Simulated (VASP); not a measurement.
# Ti in VASP: single point with PBE+D3(BJ)

Aim: the single point of Ti with PBE+D3(BJ).

Everything below comes from runs of VASP 6.6.1. Logs are shortened: lines on timing, memory, paths and dates and some standing lists are left out, and cuts for length are marked.

## 1. The cell of the first run

The cell holds a slab with vacuum, 4 atoms: a = 2.936 Å, b = 2.936 Å, c = 28.534 Å, α = 90.00°, β = 90.00°, γ = 120.00°.

## 2. Single point, PBE+D3(BJ)

INCAR

```
SYSTEM = Ti
ALGO = Normal
DIPOL = 0.5 0.5 0.329
EDIFF = 1E-6
ENCUT = 400
GGA = PE
GGA_COMPAT = .False.
IDIPOL = 3
ISIF = 2
ISMEAR = 1
IVDW = 12
LASPH = .True.
LCHARG = .False.
LDIPOL = .True.
LREAL = .False.
LWAVE = .False.
NBANDS = 32
NELM = 120
NELMDL = -8
PREC = Accurate
SIGMA = 0.1
```

KPOINTS

```
k-points
0
Gamma
  15 15 1
  0 0 0
```

POSCAR

```
Ti
1.0
    2.9361876914      0.0000000000      0.0000000000
   -1.4680938457      2.5428131310      0.0000000000
    0.0000000000      0.0000000000     28.5339259463
Ti
4
Direct
    0.3333333333      0.6666666667      0.2102760066
    0.6666666667      0.3333333333      0.2857339152
    0.3333333333      0.6666666667      0.3708800014
    0.6666666667      0.3333333333      0.4492430638
```

Potentials or basis: VASP PAW PBE potentials, release 64 (Ti_sv).

The run is started by

```sh
$ cat potpaw_PBE.64/Ti_sv/POTCAR > POTCAR
$ mpirun -np 1 vasp_std > vasp.out
```

OUTCAR:

```text
SYSTEM = Ti
   EDIFF = 1E-6
   ENCUT = 400
   GGA = PE
   ISIF = 2
   ISMEAR = 1
   IVDW = 12
   LASPH = .True.
   LREAL = .False.
   NELM = 120
   NELMDL = -8
   PREC = Accurate
 IVDW          = 12

 ion  position               nearest neighbor table
   1  0.333  0.667  0.210-   2 2.74   2 2.74   2 2.74
   2  0.667  0.333  0.286-   1 2.74   1 2.74   1 2.74
   3  0.333  0.667  0.371-   4 2.81   4 2.81   4 2.81
   4  0.667  0.333  0.449-   3 2.81   3 2.81   3 2.81

  LATTYP: Found a hexagonal cell.
 ALAT       =     2.9361876914
 C/A-ratio  =     9.7180183780

  Lattice vectors:

 A1 = (   2.9361876914,   0.0000000000,   0.0000000000)
 A2 = (  -1.4680938457,   2.5428131310,   0.0000000000)
 A3 = (   0.0000000000,   0.0000000000,  28.5339259463)

Analysis of symmetry for initial positions (statically):
=====================================================================
 Subroutine PRICEL returns:
 Original cell was already a primitive cell.

 Routine SETGRP: Setting up the symmetry group for a
 hexagonal supercell.

 Subroutine GETGRP returns: Found  6 space group operations
 (whereof  6 operations were pure point group operations)
 out of a pool of 24 trial point group operations.

The static configuration has the point symmetry C_3v.

Analysis of symmetry for dynamics (positions and initial velocities):
=====================================================================
 Subroutine PRICEL returns:
 Original cell was already a primitive cell.

 Routine SETGRP: Setting up the symmetry group for a
 hexagonal supercell.

 Subroutine GETGRP returns: Found  6 space group operations
 (whereof  6 operations were pure point group operations)
 out of a pool of 24 trial point group operations.

The dynamic configuration has the point symmetry C_3v.

 Subroutine INISYM returns: Found  6 space group operations
 (whereof  6 operations are pure point group operations),
 and found     1 'primitive' translations

----------------------------------------------------------------------------------------

                                     Primitive cell

  volume of cell :     213.0393

  direct lattice vectors                    reciprocal lattice vectors
     2.936187691  0.000000000  0.000000000     0.340577683  0.196632617  0.000000000
    -1.468093846  2.542813131  0.000000000     0.000000000  0.393265234  0.000000000
     0.000000000  0.000000000 28.533925946     0.000000000  0.000000000  0.035046001

  length of vectors
     2.936187691  2.936187691 28.533925946     0.393265234  0.393265234  0.035046001

  position of ions in fractional coordinates (direct lattice)
     0.333333333  0.666666667  0.210276007
     0.666666667  0.333333333  0.285733915
     0.333333333  0.666666667  0.370880001
     0.666666667  0.333333333  0.449243064

  ion indices of the primitive-cell ions
   primitive index   ion index
                 1           1
                 2           2
                 3           3
                 4           4

----------------------------------------------------------------------------------------

 KPOINTS: k-points

Automatic generation of k-mesh.
 Grid dimensions read from file:
 generate k-points for:   15   15    1

 Generating k-lattice:

  Cartesian coordinates                     Fractional coordinates (reciprocal lattice)
     0.022705179  0.013108841  0.000000000     0.066666667  0.000000000  0.000000000
     0.000000000  0.026217682  0.000000000     0.000000000  0.066666667  0.000000000
     0.000000000  0.000000000  0.035046001     0.000000000  0.000000000  1.000000000

  Length of vectors
     0.026217682  0.026217682  0.035046001

  Shift w.r.t. Gamma in fractional coordinates (k-lattice)
     0.000000000  0.000000000  0.000000000

 Subroutine IBZKPT returns following result:
 ===========================================

 Found     27 irreducible k-points:

 Following reciprocal coordinates:
            Coordinates               Weight
  0.000000  0.000000  0.000000      1.000000
  0.066667  0.000000  0.000000      6.000000
  0.133333  0.000000  0.000000      6.000000
  0.200000  0.000000  0.000000      6.000000
  0.266667  0.000000  0.000000      6.000000
  0.333333  0.000000  0.000000      6.000000
[... 16 lines left out ...]
  0.333333  0.200000  0.000000     12.000000
  0.400000  0.200000  0.000000      6.000000
 [... further k-points ...]
   k-points           NKPTS =     27   k-points in BZ     NKDIM =     27   number of bands    NBANDS=     32
   number of dos      NEDOS =    301   number of ions     NIONS =      4
   total plane-waves  NPLWV =  76800
   dimension x,y,z NGX =    20 NGY =   20 NGZ =  192
   dimension x,y,z NGXF=    40 NGYF=   40 NGZF=  384
   ions per type =               4
   NGX,Y,Z   is equivalent  to a cutoff of  11.32, 11.32, 11.19 a.u.
   NGXF,Y,Z  is equivalent  to a cutoff of  22.65, 22.65, 22.37 a.u.
 SYSTEM =  Ti
   PREC   = accura    normal or accurate (medium, high low for compatibility)
   ISTART =      0    job   : 0-new  1-cont  2-samecut
   ICHARG =      2    charge: 1-file 2-atom 10-const
   ISPIN  =      1    spin polarized calculation?
   LNONCOLLINEAR =      F non collinear calculations
   LSORBIT =      F    spin-orbit coupling
   LASPH  =      T    aspherical Exc in radial PAW
   ENCUT  =  400.0 eV  29.40 Ry    5.42 a.u.   4.79  4.79 46.53*2*pi/ulx,y,z
   NELM   =    120;   NELMIN=  2; NELMDL= -8     # of ELM steps
   EDIFF  = 0.1E-05   stopping-criterion for ELM
   LREAL  =      F    real-space projection
   EDIFFG = 0.1E-04   stopping-criterion for IOM
   NSW    =      0    number of steps for IOM
   IBRION =     -1    ionic relax: 0-MD 1-quasi-New 2-CG
   NFREE  =      0    steps in history (QN), initial steepest desc. (CG)
   ISIF   =      2    stress and relaxation
   ISYM   =      2    0-nonsym 1-usesym 2-fastsym
   POTIM  = 0.5000    time-step for ionic-motion
   TEBEG  =    0.0;   TEEND  =   0.0 temperature during run
   PSTRESS=    0.0 pullay stress
   NELECT =      48.0000    total number of electrons
   NUPDOWN=      -1.0000    fix difference up-down
   EMIN   =  10.00;   EMAX   =-10.00  energy-range for DOS
   EFERMI =   0.00;   METHOD = LEGACY
   ISMEAR =     1;   SIGMA  =   0.10  broadening in eV -4-tet -1-fermi 0-gaus
   EFERMI_NEDOS =   21; number of points for ismear=-14 and -15
   IALGO  =     38    algorithm
   IMIX   =      4    mixing-type and parameters
     AMIX     =   0.40;   BMIX     =  1.00
     AMIX_MAG =   1.60;   BMIX_MAG =  1.00
  volume/ion in A,a.u.               =      53.26       359.42
  Fermi-wavevector in a.u.,A,eV,Ry     =   0.996174  1.882496 13.501920  0.992363
  Thomas-Fermi vector in A             =   2.128245
   LORBIT       =      0    0 simple, 1 ext, 2 COOP (PROOUT), +10 PAW based schemes
   GGA     = PE    functional components
   LHFCALC =     F    Hartree Fock is set to
   AEXX    =    0.0000 exact exchange contribution
   IVDW    =    12    specifies the selected vdW correction
   LEPSILON=     F    determine dielectric tensor
   LRPA    =     F    only Hartree local field effects (RPA)
 non-spin polarized calculation
 Methfessel and Paxton  Order N= 1 SIGMA  =   0.10
  energy-cutoff  :      400.00
  volume of cell :      213.04
 maximum number of plane-waves:      3892
 NGX is ok and might be reduce to    20

 dipolmoment           0.000000      0.000000     -0.001398 electrons x Angstroem

 number of electron      47.9999991 magnetization

 dipolmoment           0.000000      0.000000      0.002478 electrons x Angstroem

 Free energy of the ion-electron system (eV)
  ---------------------------------------------------
  ext. energy  EPLUGINS =         0.00000000
  ---------------------------------------------------
  free energy    TOTEN  =       -29.47101406 eV

  energy without entropy =      -29.47104354  energy(sigma->0) =      -29.47102389

 E-fermi :  -0.1754     XC(G=0):  -4.4817

 val. band max:       -0.1836045459   @ k =   0.3333   0.2000   0.0000
 cond. band min:      -0.1744512552   @ k =   0.1333   0.0000   0.0000
 fundamental gap:      0.0091532907
 Fermi energy:        -0.1754030531

 k-point     1 :       0.0000    0.0000    0.0000
  band No.  band energies     occupation
      1     -57.1173      2.00000
      2     -57.0733      2.00000
      3     -56.9203      2.00000
      4     -56.8483      2.00000
      5     -33.6186      2.00000
      6     -33.5413      2.00000
[... 24 lines left out ...]
     31       0.8688     -0.00000
     32       0.8690     -0.00000

 k-point     2 :       0.0667    0.0000    0.0000
  band No.  band energies     occupation
      1     -57.1139      2.00000
      2     -57.0696      2.00000
      3     -56.9174      2.00000
      4     -56.8461      2.00000
      5     -33.6112      2.00000
      6     -33.5375      2.00000
[... 24 lines left out ...]
     31       0.8385     -0.00000
     32       0.9385     -0.00000

 k-point     3 :       0.1333    0.0000    0.0000
  band No.  band energies     occupation
      1     -57.1039      2.00000
      2     -57.0589      2.00000
      3     -56.9091      2.00000
      4     -56.8398      2.00000
      5     -33.5901      2.00000
      6     -33.5275      2.00000
[... 24 lines left out ...]
     31       0.8872     -0.00000
     32       0.9732     -0.00000

 k-point     4 :       0.2000    0.0000    0.0000
  band No.  band energies     occupation
      1     -57.0892      2.00000
      2     -57.0430      2.00000
      3     -56.8968      2.00000
      4     -56.8306      2.00000
      5     -33.5594      2.00000
      6     -33.5150      2.00000
[... 654 lines left out ...]
     31       1.8159     -0.00000
     32       2.0248      0.00000

 k-point    23 :       0.3333    0.2000    0.0000
  band No.  band energies     occupation
      1     -57.0323      2.00000
      2     -56.9811      2.00000
      3     -56.8481      2.00000
      4     -56.7970      2.00000
      5     -33.5158      2.00000
      6     -33.4951      2.00000
[... 24 lines left out ...]
     31       1.8940      0.00000
     32       2.3032      0.00000

 k-point    24 :       0.4000    0.2000    0.0000
  band No.  band energies     occupation
      1     -57.0294      2.00000
      2     -56.9780      2.00000
      3     -56.8456      2.00000
      4     -56.7954      2.00000
      5     -33.5205      2.00000
      6     -33.4977      2.00000
[... 24 lines left out ...]
     31       1.9403      0.00000
     32       2.4743      0.00000

 [... further k-points ...]

------------------------ aborting loop because EDIFF is reached ----------------------------------------

 vacuum level on the upper side and lower side of the slab       (xc-potential included)         0.021        -0.037

 Edisp (eV)   -1.79943

 E8    (eV) :    -0.8839

  FORCE on cell =-STRESS in cart. coord.  units (eV):
  Direction    XX          YY          ZZ          XY          YZ          ZX
  --------------------------------------------------------------------------------------
  -------------------------------------------------------------------------------------
  Total      -2.97796    -2.97796    -2.42612     0.00000    -0.00000     0.00000
  in kB     -22.39595   -22.39595   -18.24581     0.00000    -0.00000     0.00000
  external pressure =      -21.01 kB  Pullay stress =        0.00 kB

 VOLUME and BASIS-vectors are now :
 -----------------------------------------------------------------------------
  energy-cutoff  :      400.00
  volume of cell :      213.04
      direct lattice vectors                 reciprocal lattice vectors
     2.936187691  0.000000000  0.000000000     0.340577683  0.196632617  0.000000000
    -1.468093846  2.542813131  0.000000000     0.000000000  0.393265234  0.000000000
     0.000000000  0.000000000 28.533925946     0.000000000  0.000000000  0.035046001

 POSITION                                       TOTAL-FORCE (eV/Angst)
 -----------------------------------------------------------------------------------
     -0.00000      1.69521      6.00000         0.000000     -0.000000      0.133066
      1.46809      0.84760      8.15311        -0.000000      0.000000      0.098311
     -0.00000      1.69521     10.58266        -0.000000     -0.000000      0.292486
      1.46809      0.84760     12.81867         0.000000      0.000000     -0.523863
 -----------------------------------------------------------------------------------
    total drift:                                0.000000      0.000000     -0.000152

  FREE ENERGIE OF THE ION-ELECTRON SYSTEM (eV)
  ---------------------------------------------------
  free  energy   TOTEN  =       -31.2704391401 eV

  energy  without entropy=      -31.2704686215  energy(sigma->0) =      -31.27044897

 vacuum level on the upper side and lower side of the slab         4.312         4.252
```

Wall time 6.2 min (1 thread of Intel Xeon (Emerald Rapids), shared host); peak memory 0.32 GiB.

What came out:

| Property | Result |
| --- | --- |
| Free energy | -31.2704 eV |
| Largest force | 0.524 eV/Å |
| Band gap on the k mesh | zero (bands 24 and 25 overlap by 1.12 eV) |
| Dispersion energy per atom | -0.450 eV |

Forces in eV/Å, atoms in the order of the input:
```
Ti   0.000  0.000  0.133
Ti   0.000  0.000  0.098
Ti   0.000  0.000  0.292
Ti   0.000  0.000 -0.524
```

Levels at points of the mesh, in eV from the Fermi level:
```tsv
k point	band 20	band 21	band 22	band 23	band 24	band 25	band 26	band 27	band 28	band 29
(0.00, 0.00, 0.00)	-2.84	-0.31	-0.03	0.45	0.62	0.62	0.69	0.69	0.69	0.78
```
